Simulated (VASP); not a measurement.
The system is Mn.

```
Mn
1.0
     0.00000    1.80439    1.80439
     1.80439    0.00000    1.80439
     1.80439    1.80439    0.00000
Mn
1
Direct
  0.00000 0.00000 0.00000
```

This isn't the form of Mn at room conditions, which is a 58-atom cubic cell.

| Property | Result |
| --- | --- |
| Program | VASP 6.6.1 |
| Task | relaxation of cell and atoms |
| Functional | PBE |
| Potentials or basis | VASP PAW PBE potentials, release 64 (Mn_pv) |
| Cutoff | 600 eV |
| k mesh | 15 × 15 × 15 |
| Occupations | fermi-dirac, width 0.1 eV |
| Spin | no spin polarisation |

At the start: pressure -20.3 GPa; volume 11.75 Å³/atom.

How do energy, volume and symmetry change on relaxing?

Over 7 steps the energy falls by 69.0 meV/atom and the volume is 10.75 Å³/atom (-8.5 %); space group Fm-3m (No. 225, to 0.1 Å) before and after.

The path:
```csv
step,energy change (eV),largest force (eV/Å),pressure (GPa),volume (Å³)
1,0.0000,0.0000,-20.29,11.75
2,0.1192,0.0000,50.51,9.40
3,-0.0689,0.0000,-0.91,10.78
4,-0.0690,0.0000,-0.17,10.75
5,-0.0690,0.0000,0.33,10.73
6,-0.0690,0.0000,-0.46,10.76
7,-0.0690,0.0000,0.02,10.75
```

Final structure:
```xyz
1
Lattice="0.0000 1.7515 1.7515 1.7515 0.0000 1.7515 1.7515 1.7515 0.0000" Properties=species:S:1:pos:R:3 pbc="T T T"
Mn    0.0000    0.0000    0.0000
```

Caveat: the run has no spin polarisation.

Run time: the PBE cell relaxation behind this needed 40 s of wall time on one MPI rank of AMD EPYC 9R45 (Zen 5). Command: `mpirun -np 1 vasp_std > vasp.out`. The host was shared with other jobs, which can slow a run.
